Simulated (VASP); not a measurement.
# SnS2 in VASP: single point with PBE+D3(BJ)

Aim: the single point of SnS2 with PBE+D3(BJ).

All numbers are computed with VASP 6.6.1; they aren't measurements. Logs are shortened: lines on timing, memory, paths and dates and some standing lists are left out, and cuts for length are marked.

## Step 1: The cell of the first run

The cell holds a slab with vacuum, 6 atoms: a = 3.676 Å, b = 3.676 Å, c = 26.092 Å, α = 90.00°, β = 90.00°, γ = 120.00°.

## Step 2: Single point, PBE+D3(BJ)

File INCAR:

```
PREC = Accurate
ENCUT = 400
EDIFF = 1E-6
ISMEAR = 0
SIGMA = 0.05
LREAL = F
LASPH = T
NELM = 120
ALGO = Normal
ISIF = 2
LWAVE = F
LCHARG = F
LDIPOL = T
IDIPOL = 3
DIPOL = 0.5 0.5 0.500
GGA = PE
IVDW = 12
NBANDS = 35
GGA_COMPAT = F
NELMDL = -8
```

File KPOINTS:

```
regular mesh
0
Gamma
  9 9 1
```

File POSCAR:

```
SnS2
1.0
    3.6758468809      0.0000000000      0.0000000000
   -1.8379234404      3.1833767793      0.0000000000
    0.0000000000      0.0000000000     26.0915383601
S Sn
4 2
Direct
    0.0000000000      0.0000000000      0.3316883300
    0.6666666667      0.3333333333      0.4449506440
    0.0000000000      0.0000000000      0.5550560303
    0.3333333333      0.6666666667      0.6682948165
    0.3333333333      0.6666666667      0.3883474651
    0.6666666667      0.3333333333      0.6116760462
```

Potentials or basis: VASP PAW PBE potentials, release 64 (S, Sn_d).

Run with:

```
> cat potpaw_PBE.64/S/POTCAR potpaw_PBE.64/Sn_d/POTCAR > POTCAR
> mpirun -np 1 vasp_std > vasp.out
```

OUTCAR:

```text
PREC = Accurate
   ENCUT = 400
   EDIFF = 1E-6
   ISMEAR = 0
   LREAL = F
   LASPH = T
   NELM = 120
   ISIF = 2
   GGA = PE
   IVDW = 12
   NELMDL = -8
 IVDW          = 12

 ion  position               nearest neighbor table
   1  0.000  0.000  0.332-   5 2.59   5 2.59   5 2.59
   2  0.667  0.333  0.445-   5 2.59   5 2.59   5 2.59
   3  0.000  0.000  0.555-   6 2.59   6 2.59   6 2.59
   4  0.333  0.667  0.668-   6 2.59   6 2.59   6 2.59
   5  0.333  0.667  0.388-   2 2.59   2 2.59   2 2.59   1 2.59   1 2.59   1 2.59
   6  0.667  0.333  0.612-   4 2.59   4 2.59   4 2.59   3 2.59   3 2.59   3 2.59

  LATTYP: Found a hexagonal cell.
 ALAT       =     3.6758468809
 C/A-ratio  =     7.0981026157

  Lattice vectors:

 A1 = (   3.6758468809,   0.0000000000,   0.0000000000)
 A2 = (  -1.8379234404,   3.1833767793,   0.0000000000)
 A3 = (   0.0000000000,   0.0000000000,  26.0915383601)

Analysis of symmetry for initial positions (statically):
=====================================================================
 Subroutine PRICEL returns:
 Original cell was already a primitive cell.

 Routine SETGRP: Setting up the symmetry group for a
 hexagonal supercell.

 Subroutine GETGRP returns: Found  6 space group operations
 (whereof  6 operations were pure point group operations)
 out of a pool of 24 trial point group operations.

The static configuration has the point symmetry C_3v.

Analysis of symmetry for dynamics (positions and initial velocities):
=====================================================================
 Subroutine PRICEL returns:
 Original cell was already a primitive cell.

 Routine SETGRP: Setting up the symmetry group for a
 hexagonal supercell.

 Subroutine GETGRP returns: Found  6 space group operations
 (whereof  6 operations were pure point group operations)
 out of a pool of 24 trial point group operations.

The dynamic configuration has the point symmetry C_3v.

 Subroutine INISYM returns: Found  6 space group operations
 (whereof  6 operations are pure point group operations),
 and found     1 'primitive' translations

----------------------------------------------------------------------------------------

                                     Primitive cell

  volume of cell :     305.3129

  direct lattice vectors                    reciprocal lattice vectors
[... 89 lines left out ...]
   ISYM   =      2    0-nonsym 1-usesym 2-fastsym
   POTIM  = 0.5000    time-step for ionic-motion
   TEBEG  =    0.0;   TEEND  =   0.0 temperature during run
   PSTRESS=    0.0 pullay stress
   NELECT =      52.0000    total number of electrons
   NUPDOWN=      -1.0000    fix difference up-down
   EMIN   =  10.00;   EMAX   =-10.00  energy-range for DOS
   EFERMI =   0.00;   METHOD = LEGACY
   ISMEAR =     0;   SIGMA  =   0.05  broadening in eV -4-tet -1-fermi 0-gaus
   EFERMI_NEDOS =   21; number of points for ismear=-14 and -15
   IALGO  =     38    algorithm
   IMIX   =      4    mixing-type and parameters
     AMIX     =   0.40;   BMIX     =  1.00
     AMIX_MAG =   1.60;   BMIX_MAG =  1.00
  volume/ion in A,a.u.               =      50.89       343.39
  Fermi-wavevector in a.u.,A,eV,Ry     =   0.907460  1.714851 11.204179  0.823484
  Thomas-Fermi vector in A             =   2.031270
   LORBIT       =      0    0 simple, 1 ext, 2 COOP (PROOUT), +10 PAW based schemes
   GGA     = PE    functional components
   LHFCALC =     F    Hartree Fock is set to
   AEXX    =    0.0000 exact exchange contribution
   IVDW    =    12    specifies the selected vdW correction
   LEPSILON=     F    determine dielectric tensor
   LRPA    =     F    only Hartree local field effects (RPA)
 non-spin polarized calculation
 Gauss-broadening in eV      SIGMA  =   0.05
  energy-cutoff  :      400.00
  volume of cell :      305.31
 maximum number of plane-waves:      5628
 NGX is ok and might be reduce to    24
   NGX = 11   NGY = 11   NGZ = 85

 number of electron      52.0000026 magnetization

 dipolmoment           0.000000      0.000000     -0.001144 electrons x Angstroem

 Free energy of the ion-electron system (eV)
  ---------------------------------------------------
  ext. energy  EPLUGINS =         0.00000000
  ---------------------------------------------------
  free energy    TOTEN  =       -26.36822418 eV

  energy without entropy =      -26.36822418  energy(sigma->0) =      -26.36822418

 E-fermi :  -1.4419     XC(G=0):  -4.7220

 val. band max:       -1.7260234135   @ k =   0.1111   0.0000   0.0000
 cond. band min:      -0.1993007782   @ k =   0.4444   0.0000   0.0000
 fundamental gap:      1.5267226353
 Fermi energy:        -1.4418511229

 k-point     1 :       0.0000    0.0000    0.0000
  band No.  band energies     occupation
      1     -22.5156      2.00000
      2     -22.5156      2.00000
      3     -22.4955      2.00000
      4     -22.4955      2.00000
      5     -22.4774      2.00000
      6     -22.4568      2.00000
[... 445 lines left out ...]
     34       5.8380      0.00000
     35       6.7715      0.00000

------------------------ aborting loop because EDIFF is reached ----------------------------------------

 vacuum level on the upper side and lower side of the slab       (xc-potential included)        -0.258        -0.241

 Edisp (eV)   -1.65804

 E8    (eV) :    -0.7016

  FORCE on cell =-STRESS in cart. coord.  units (eV):
  Direction    XX          YY          ZZ          XY          YZ          ZX
  --------------------------------------------------------------------------------------
  -------------------------------------------------------------------------------------
  Total      -0.41081    -0.41081    -0.01037    -0.00000     0.00000     0.00000
  in kB      -2.15581    -2.15581    -0.05444    -0.00000     0.00000     0.00000
  external pressure =       -1.46 kB  Pullay stress =        0.00 kB

 VOLUME and BASIS-vectors are now :
 -----------------------------------------------------------------------------
  energy-cutoff  :      400.00
  volume of cell :      305.31
      direct lattice vectors                 reciprocal lattice vectors
     3.675846881  0.000000000  0.000000000     0.272046152  0.157065919  0.000000000
    -1.837923440  3.183376779  0.000000000     0.000000000  0.314131838  0.000000000
     0.000000000  0.000000000 26.091538360     0.000000000  0.000000000  0.038326602

 POSITION                                       TOTAL-FORCE (eV/Angst)
 -----------------------------------------------------------------------------------
      0.00000      0.00000      8.65426        -0.000000     -0.000000     -0.012745
      1.83792      1.06113     11.60945         0.000000      0.000000     -0.000823
      0.00000      0.00000     14.48227        -0.000000     -0.000000     -0.001946
     -0.00000      2.12225     17.43684         0.000000      0.000000      0.008445
     -0.00000      2.12225     10.13258        -0.000000     -0.000000      0.011974
      1.83792      1.06113     15.95957         0.000000     -0.000000     -0.004904
 -----------------------------------------------------------------------------------
    total drift:                                0.000000      0.000000     -0.000003

  FREE ENERGIE OF THE ION-ELECTRON SYSTEM (eV)
  ---------------------------------------------------
  free  energy   TOTEN  =       -28.0262627442 eV

  energy  without entropy=      -28.0262627442  energy(sigma->0) =      -28.02626274

 vacuum level on the upper side and lower side of the slab         4.778         4.795
```

OSZICAR:

```text
N       E                     dE             d eps       ncg     rms          rms(c)
DAV:   1     0.422737628283E+03    0.42274E+03   -0.20846E+04   912   0.117E+03
DAV:   2     0.307341704451E+02   -0.39200E+03   -0.37896E+03  1004   0.297E+02
DAV:   3    -0.248328996141E+02   -0.55567E+02   -0.54865E+02  1007   0.134E+02
DAV:   4    -0.272886294474E+02   -0.24557E+01   -0.24426E+01  1037   0.326E+01
[... 13 lines left out ...]
DAV:  18    -0.263681651370E+02   -0.15546E-04   -0.58105E-07   688   0.364E-03    0.634E-03
DAV:  19    -0.263682105502E+02   -0.45413E-04   -0.49101E-06   789   0.641E-03    0.587E-03
DAV:  20    -0.263682178018E+02   -0.72516E-05   -0.51386E-07   777   0.438E-03    0.439E-03
DAV:  21    -0.263682232987E+02   -0.54969E-05   -0.45452E-07   715   0.240E-03    0.272E-03
DAV:  22    -0.263682241842E+02   -0.88547E-06   -0.87257E-08   770   0.153E-03
   1 F= -.28026263E+02 E0= -.28026263E+02  d E =-.212049E-16
```

Wall time 98 s (1 thread of Intel Xeon Platinum 8375C at 2.90GHz (Ice Lake), shared host); peak memory 0.34 GiB.

Results:

- Free energy: -28.0263 eV
- Largest force: 0.013 eV/Å
- Band gap on the k mesh: 1.53 eV (least direct gap 1.71 eV)
- Dispersion energy per atom: -0.276 eV

Forces on the atoms (eV/Å):
```
S    0.000  0.000 -0.013
S    0.000  0.000 -0.001
S    0.000  0.000 -0.002
S    0.000  0.000  0.008
Sn   0.000  0.000  0.012
Sn   0.000  0.000 -0.005
```

Levels at points of the mesh, in eV from the valence-band top:
```csv
k point,band 24,band 25,band 26,band 27,band 28,band 29
"(0.00, 0.00, 0.00)",-0.18,-0.10,-0.10,2.19,2.84,3.77
```

Caveat: spin-orbit coupling is left out, which moves the levels of the heavy elements.
